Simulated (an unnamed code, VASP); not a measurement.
**One calculation of Y2Hf3O9, two programs**

```
CELL_PARAMETERS angstrom
-5.21035 0.07111 0.02611
-2.68933 5.13222 2.48660
-2.61462 2.67005 -5.10637
ATOMIC_POSITIONS crystal
O 0.58934 0.38104 0.94890
O 0.25221 0.54247 0.44062
O 0.81456 0.68795 0.10772
O 0.45631 0.86333 0.72908
O 0.09924 0.06094 0.27141
O 0.96146 0.89918 0.69849
O 0.51978 0.09730 0.32211
O 0.15938 0.30939 0.88023
O 0.78150 0.48076 0.50150
Y 0.95600 0.02664 0.00183
Y 0.60522 0.19677 0.59015
Hf 0.18148 0.36988 0.19503
Hf 0.85167 0.59986 0.76459
Hf 0.41749 0.79866 0.43239
```

Alike in both runs: task single point; functional PBEsol; k mesh 5 × 4 × 4; occupations gaussian, width 0.02 eV; no spin polarisation.

|  | VASP | unnamed code |
| --- | --- | --- |
| version | VASP 6.6.1 | unnamed code |
| potentials or method | VASP PAW PBE potentials, release 64 (O, Y_sv, Hf_pv) | scalar-relativistic, plane waves, PAW |
| plane-wave cutoff (eV) | 520 | 420 |
| valence electrons in the cell | 106 | 154 |

```tsv
	VASP	unnamed code	unnamed code less VASP
gap on the k mesh at the Fermi level (eV)	4.18	4.20	+0.020
least direct gap on the mesh (eV)	4.22	4.23	+0.002
pressure (GPa)	-1.9	0.0	+1.80
traceless stress, the component that is largest in VASP (GPa)	-0.08	-0.01	+0.071
rms of the force components (eV/Å)	0.059	0.010	-0.0491
```

VASP's potentials were made for PBE, not for PBEsol. Atom by atom the forces differ by 0.056 eV/Å (rms over components). VASP's potentials hold 106 valence electrons a cell and the unnamed code's 154, so a difference there can come from the potentials and not from the codes.

Spin-orbit coupling is off throughout.

Time and hardware:

|  | VASP | unnamed code |
| --- | --- | --- |
| wall time | not given | 20 s |
| run on | 1 core | 4 threads |
| processor | Intel Xeon Platinum 8259CL (Skylake/Cascade Lake) | Intel Xeon Platinum 8375C (Ice Lake) |
| launch command | `mpirun -np 1 vasp_std > vasp.out` | `dft run input.yaml --threads 4 --pin off --max-ram 9216MiB --backend cpu --events-out ev --progress --plain --runs-dir out` |

Each time is that of a single run on a shared host, so it is rough. A run may also have computed things that aren't shown. The unnamed code was a development build.
